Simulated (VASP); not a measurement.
# AlAs (F-43m) in VASP: a series of runs

AlAs is run at these levels: PBEsol; tasks: single point, relaxation of cell and atoms.

All numbers are computed with VASP 6.6.1; they aren't measurements. Logs are shortened: lines on timing, memory, paths and dates and some standing lists are left out, and cuts for length are marked.

## Step 1: The cell of the first run

It takes space group F-43m (No. 216, cubic). Conventional cell: a = 5.560 Å, b = 5.560 Å, c = 5.560 Å, α = 90.00°, β = 90.00°, γ = 90.00°. As (site symmetry -43m) has 4 Al at 2.41 Å within 3.2 Å. Al (site symmetry -43m) has 4 As at 2.41 Å within 3.2 Å.

## Step 2: Single point, PBEsol

Contents of INCAR:

```
SYSTEM = AlAs
  PREC = Accurate
  ENCUT = 500
  EDIFF = 1E-6
  ISMEAR = -1
  SIGMA = 0.05
  LREAL = .FALSE.
  LASPH = .TRUE.
  NELM = 120
  ALGO = Normal
  ISIF = 2
  LWAVE = .FALSE.
  LCHARG = .FALSE.
  GGA = PS
  NBANDS = 11
  GGA_COMPAT = .FALSE.
```

Contents of KPOINTS:

```
Automatic mesh
0
G
  8 8 8
  0 0 0
```

Contents of POSCAR:

```
AlAs
1.0
    0.0000000000      2.7801913132      2.7801913132
    2.7801913132      0.0000000000      2.7801913132
    2.7801913132      2.7801913132      0.0000000000
As Al
1 1
Direct
    0.7500000000      0.7500000000      0.7500000000
    0.0000000000      0.0000000000      0.0000000000
```

Potentials or basis: VASP PAW PBE potentials, release 64 (As, Al).

The run is started by

```bash
> cat potpaw_PBE.64/As/POTCAR potpaw_PBE.64/Al/POTCAR > POTCAR
> mpirun -np 1 vasp_std > vasp.out
```

OUTCAR:

```text
SYSTEM = AlAs
   PREC = Accurate
   ENCUT = 500
   EDIFF = 1E-6
   ISMEAR = -1
   LREAL = .FALSE.
   LASPH = .TRUE.
   NELM = 120
   ISIF = 2
   GGA = PS

 ion  position               nearest neighbor table
   1  0.750  0.750  0.750-   2 2.41   2 2.41   2 2.41   2 2.41
   2  0.000  0.000  0.000-   1 2.41   1 2.41   1 2.41   1 2.41

  LATTYP: Found a face centered cubic cell.
 ALAT       =     5.5603826264

  Lattice vectors:

 A1 = (   0.0000000000,   2.7801913132,   2.7801913132)
 A2 = (   2.7801913132,   0.0000000000,   2.7801913132)
 A3 = (   2.7801913132,   2.7801913132,   0.0000000000)

Analysis of symmetry for initial positions (statically):
=====================================================================
 Subroutine PRICEL returns:
 Original cell was already a primitive cell.

 Routine SETGRP: Setting up the symmetry group for a
 face centered cubic supercell.

 Subroutine GETGRP returns: Found 24 space group operations
 (whereof 24 operations were pure point group operations)
 out of a pool of 48 trial point group operations.

The static configuration has the point symmetry T_d .

Analysis of symmetry for dynamics (positions and initial velocities):
=====================================================================
 Subroutine PRICEL returns:
 Original cell was already a primitive cell.

 Routine SETGRP: Setting up the symmetry group for a
 face centered cubic supercell.

 Subroutine GETGRP returns: Found 24 space group operations
 (whereof 24 operations were pure point group operations)
 out of a pool of 48 trial point group operations.

The dynamic configuration has the point symmetry T_d .

 Subroutine INISYM returns: Found 24 space group operations
 (whereof 24 operations are pure point group operations),
 and found     1 'primitive' translations

----------------------------------------------------------------------------------------

                                     Primitive cell

  volume of cell :      42.9788

  direct lattice vectors                    reciprocal lattice vectors
     0.000000000  2.780191313  2.780191313    -0.179843739  0.179843739  0.179843739
     2.780191313  0.000000000  2.780191313     0.179843739 -0.179843739  0.179843739
     2.780191313  2.780191313  0.000000000     0.179843739  0.179843739 -0.179843739

  length of vectors
     3.931784261  3.931784261  3.931784261     0.311498493  0.311498493  0.311498493

  position of ions in fractional coordinates (direct lattice)
     0.750000000  0.750000000  0.750000000
[... 80 lines left out ...]
   EDIFFG = 0.1E-04   stopping-criterion for IOM
   NSW    =      0    number of steps for IOM
   IBRION =     -1    ionic relax: 0-MD 1-quasi-New 2-CG
   NFREE  =      0    steps in history (QN), initial steepest desc. (CG)
   ISIF   =      2    stress and relaxation
   ISYM   =      2    0-nonsym 1-usesym 2-fastsym
   POTIM  = 0.5000    time-step for ionic-motion
   TEBEG  =    0.0;   TEEND  =   0.0 temperature during run
   PSTRESS=    0.0 pullay stress
   NELECT =       8.0000    total number of electrons
   NUPDOWN=      -1.0000    fix difference up-down
   EMIN   =  10.00;   EMAX   =-10.00  energy-range for DOS
   EFERMI =   0.00;   METHOD = LEGACY
   ISMEAR =    -1;   SIGMA  =   0.05  broadening in eV -4-tet -1-fermi 0-gaus
   EFERMI_NEDOS =   21; number of points for ismear=-14 and -15
   IALGO  =     38    algorithm
   IMIX   =      4    mixing-type and parameters
     AMIX     =   0.40;   BMIX     =  1.00
     AMIX_MAG =   1.60;   BMIX_MAG =  1.00
  volume/ion in A,a.u.               =      21.49       145.02
  Fermi-wavevector in a.u.,A,eV,Ry     =   0.934731  1.766386 11.887719  0.873723
  Thomas-Fermi vector in A             =   2.061566
   LORBIT       =      0    0 simple, 1 ext, 2 COOP (PROOUT), +10 PAW based schemes
   GGA     = PS    functional components
   LHFCALC =     F    Hartree Fock is set to
   AEXX    =    0.0000 exact exchange contribution
   IVDW    =     0    specifies the selected vdW correction
   LEPSILON=     F    determine dielectric tensor
   LRPA    =     F    only Hartree local field effects (RPA)
 non-spin polarized calculation
  energy-cutoff  :      500.00
  volume of cell :       42.98
 maximum number of plane-waves:      1106
 NGX is ok and might be reduce to    30
   NGX = 15   NGY = 15   NGZ = 15

 number of electron       8.0000001 magnetization

 Free energy of the ion-electron system (eV)
  ---------------------------------------------------
  ext. energy  EPLUGINS =         0.00000000
  ---------------------------------------------------
  free energy    TOTEN  =       -10.01915480 eV

  energy without entropy =      -10.01915471  energy(sigma->0) =      -10.01915475

 E-fermi :   4.8873     XC(G=0):  -9.4038

 val. band max:        4.2699061952   @ k =   0.0000   0.0000   0.0000
 cond. band min:       5.4907578150   @ k =   0.5000   0.5000   0.0000
 fundamental gap:      1.2208516198
 Fermi energy:         4.8873211644

 k-point     1 :       0.0000    0.0000    0.0000
  band No.  band energies     occupation
      1      -7.9291      2.00000
      2       4.2699      1.99999
      3       4.2699      1.99999
      4       4.2699      1.99999
      5       6.6767      0.00000
      6       8.6247      0.00000
      7       8.6247      0.00000
      8       8.6247      0.00000
      9      13.2839      0.00000
     10      13.3669      0.00000
     11      13.3669      0.00000
[... 309 lines left out ...]
 k-point    24 :      -0.3750    0.2500    0.1250
  band No.  band energies     occupation
      1      -6.0852      2.00000
      2      -1.2219      2.00000
      3       1.4167      2.00000
      4       2.6209      2.00000
      5       7.9852      0.00000
      6       8.5080      0.00000
      7      11.1270      0.00000
      8      12.0615      0.00000
      9      12.7976      0.00000
     10      15.4115      0.00000
     11      16.8199      0.00000

 [... further k-points ...]
[... 5 lines left out ...]
  --------------------------------------------------------------------------------------
  -------------------------------------------------------------------------------------
  Total        1.4410778      1.4410778      1.4410778     -0.0000000     -0.0000000     -0.0000000
  in kB       53.7209857     53.7209857     53.7209857     -0.0000000     -0.0000000     -0.0000000
  external PRESSURE =      53.7209857 kB  Pullay stress =       0.0000000 kB

 VOLUME and BASIS-vectors are now :
 -----------------------------------------------------------------------------
  energy-cutoff  :      500.00
  volume of cell :       42.98
      direct lattice vectors                 reciprocal lattice vectors
     0.000000000  2.780191313  2.780191313    -0.179843739  0.179843739  0.179843739
     2.780191313  0.000000000  2.780191313     0.179843739 -0.179843739  0.179843739
     2.780191313  2.780191313  0.000000000     0.179843739  0.179843739 -0.179843739

 POSITION                                       TOTAL-FORCE (eV/Angst)
 -----------------------------------------------------------------------------------
      4.17029      4.17029      4.17029         0.000000      0.000000      0.000000
      0.00000      0.00000      0.00000        -0.000000     -0.000000     -0.000000
 -----------------------------------------------------------------------------------
    total drift:                               -0.000000     -0.000000     -0.000000

  FREE ENERGIE OF THE ION-ELECTRON SYSTEM (eV)
  ---------------------------------------------------
  free  energy   TOTEN  =       -10.0191547982 eV

  energy  without entropy=      -10.0191547065  energy(sigma->0) =      -10.01915475
```

Wall time 15 s (1 thread of Intel Xeon Platinum 8488C (Sapphire Rapids), shared host); peak memory 0.17 GiB.

What came out:

```yaml
Free_energy: -10.0192 eV
Pressure: 5.4 GPa
Band_gap_on_the_k_mesh: 1.22 eV (least direct gap 2.41 eV)
```

Caveat: the cell stands under pressure; the PAW data sets were made with another functional, which shifts forces and pressure a little. A k mesh can miss the band edges.

## Step 3: Single point, PBEsol

This run uses another cell than the first one, of 22.84 Å³/atom.

Contents of INCAR:

```
SYSTEM = AlAs
ALGO = Normal
EDIFF = 1E-6
ENCUT = 500
GGA = PS
GGA_COMPAT = .False.
ISIF = 2
ISMEAR = -1
LASPH = .True.
LCHARG = .False.
LREAL = .False.
LWAVE = .False.
NBANDS = 11
NELM = 120
PREC = Accurate
SIGMA = 0.05
```

Contents of KPOINTS:

```
k-points
0
Gamma
  8 8 8
  0 0 0
```

Contents of POSCAR:

```
AlAs
1.0
    0.0000000000      2.8371060308      2.8371060308
    2.8371060308      0.0000000000      2.8371060308
    2.8371060308      2.8371060308      0.0000000000
As Al
1 1
Direct
    0.7500000000      0.7500000000      0.7500000000
    0.0000000000      0.0000000000      0.0000000000
```

Potentials or basis: VASP PAW PBE potentials, release 64 (As, Al).

The run is started by

```bash
> cat potpaw_PBE.64/As/POTCAR potpaw_PBE.64/Al/POTCAR > POTCAR
> mpirun -np 1 vasp_std > vasp.out
```

OUTCAR:

```text
SYSTEM = AlAs
   EDIFF = 1E-6
   ENCUT = 500
   GGA = PS
   ISIF = 2
   ISMEAR = -1
   LASPH = .True.
   LREAL = .False.
   NELM = 120
   PREC = Accurate

 ion  position               nearest neighbor table
   1  0.750  0.750  0.750-   2 2.46   2 2.46   2 2.46   2 2.46
   2  0.000  0.000  0.000-   1 2.46   1 2.46   1 2.46   1 2.46

  LATTYP: Found a face centered cubic cell.
 ALAT       =     5.6742120616

  Lattice vectors:

 A1 = (   0.0000000000,   2.8371060308,   2.8371060308)
 A2 = (   2.8371060308,   0.0000000000,   2.8371060308)
 A3 = (   2.8371060308,   2.8371060308,   0.0000000000)

Analysis of symmetry for initial positions (statically):
=====================================================================
 Subroutine PRICEL returns:
 Original cell was already a primitive cell.

 Routine SETGRP: Setting up the symmetry group for a
 face centered cubic supercell.

 Subroutine GETGRP returns: Found 24 space group operations
 (whereof 24 operations were pure point group operations)
 out of a pool of 48 trial point group operations.

The static configuration has the point symmetry T_d .

Analysis of symmetry for dynamics (positions and initial velocities):
=====================================================================
 Subroutine PRICEL returns:
 Original cell was already a primitive cell.

 Routine SETGRP: Setting up the symmetry group for a
 face centered cubic supercell.

 Subroutine GETGRP returns: Found 24 space group operations
 (whereof 24 operations were pure point group operations)
 out of a pool of 48 trial point group operations.

The dynamic configuration has the point symmetry T_d .

 Subroutine INISYM returns: Found 24 space group operations
 (whereof 24 operations are pure point group operations),
 and found     1 'primitive' translations

----------------------------------------------------------------------------------------

                                     Primitive cell

  volume of cell :      45.6727
[... 111 lines left out ...]
  Fermi-wavevector in a.u.,A,eV,Ry     =   0.915980  1.730951 11.415548  0.839019
  Thomas-Fermi vector in A             =   2.040783
   LORBIT       =      0    0 simple, 1 ext, 2 COOP (PROOUT), +10 PAW based schemes
   GGA     = PS    functional components
   LHFCALC =     F    Hartree Fock is set to
   AEXX    =    0.0000 exact exchange contribution
   IVDW    =     0    specifies the selected vdW correction
   LEPSILON=     F    determine dielectric tensor
   LRPA    =     F    only Hartree local field effects (RPA)
 non-spin polarized calculation
  energy-cutoff  :      500.00
  volume of cell :       45.67
 maximum number of plane-waves:      1211
 NGX is ok and might be reduce to    30
   NGX = 15   NGY = 15   NGZ = 15

 number of electron       8.0000000 magnetization

 Free energy of the ion-electron system (eV)
  ---------------------------------------------------
  ext. energy  EPLUGINS =         0.00000000
  ---------------------------------------------------
  free energy    TOTEN  =       -10.06466615 eV

  energy without entropy =      -10.06466612  energy(sigma->0) =      -10.06466613

 E-fermi :   4.4155     XC(G=0):  -9.1683

 val. band max:        3.7420345778   @ k =   0.0000   0.0000   0.0000
 cond. band min:       5.0732086767   @ k =   0.5000   0.5000   0.0000
 fundamental gap:      1.3311740989
 Fermi energy:         4.4154947888

 k-point     1 :       0.0000    0.0000    0.0000
  band No.  band energies     occupation
      1      -8.1053      2.00000
      2       3.7420      2.00000
      3       3.7420      2.00000
      4       3.7420      2.00000
      5       5.6665      0.00000
      6       7.9929      0.00000
      7       7.9929      0.00000
      8       7.9929      0.00000
      9      12.4140      0.00000
     10      12.7183      0.00000
     11      12.7183      0.00000
[... 309 lines left out ...]
 k-point    24 :      -0.3750    0.2500    0.1250
  band No.  band energies     occupation
      1      -6.4343      2.00000
      2      -1.5141      2.00000
      3       1.0432      2.00000
      4       2.1992      2.00000
      5       7.3369      0.00000
      6       7.8986      0.00000
      7      10.3573      0.00000
      8      11.2880      0.00000
      9      12.0100      0.00000
     10      14.6310      0.00000
     11      15.8958      0.00000

 [... further k-points ...]
[... 5 lines left out ...]
  --------------------------------------------------------------------------------------
  -------------------------------------------------------------------------------------
  Total        0.0822090      0.0822090      0.0822090      0.0000000      0.0000000     -0.0000000
  in kB        2.8838543      2.8838543      2.8838543      0.0000000      0.0000000     -0.0000000
  external PRESSURE =       2.8838543 kB  Pullay stress =       0.0000000 kB

 VOLUME and BASIS-vectors are now :
 -----------------------------------------------------------------------------
  energy-cutoff  :      500.00
  volume of cell :       45.67
      direct lattice vectors                 reciprocal lattice vectors
     0.000000000  2.837106031  2.837106031    -0.176235923  0.176235923  0.176235923
     2.837106031  0.000000000  2.837106031     0.176235923 -0.176235923  0.176235923
     2.837106031  2.837106031  0.000000000     0.176235923  0.176235923 -0.176235923

 POSITION                                       TOTAL-FORCE (eV/Angst)
 -----------------------------------------------------------------------------------
      4.25566      4.25566      4.25566        -0.000000     -0.000000     -0.000000
      0.00000      0.00000      0.00000         0.000000      0.000000      0.000000
 -----------------------------------------------------------------------------------
    total drift:                               -0.000000     -0.000000     -0.000000

  FREE ENERGIE OF THE ION-ELECTRON SYSTEM (eV)
  ---------------------------------------------------
  free  energy   TOTEN  =       -10.0646661495 eV

  energy  without entropy=      -10.0646661159  energy(sigma->0) =      -10.06466613
```

Run time: 13 s. Hardware: 1 thread of Intel Xeon Platinum 8488C (Sapphire Rapids), shared host; peak memory 0.17 GiB.

Results:

```
Free energy            : -10.0647 eV
Pressure               : 0.3 GPa
Band gap on the k mesh : 1.33 eV (least direct gap 1.92 eV)
```

Caveat: the PAW data sets were made with another functional, which shifts forces and pressure a little.

(Continued in part 2 of 2.)
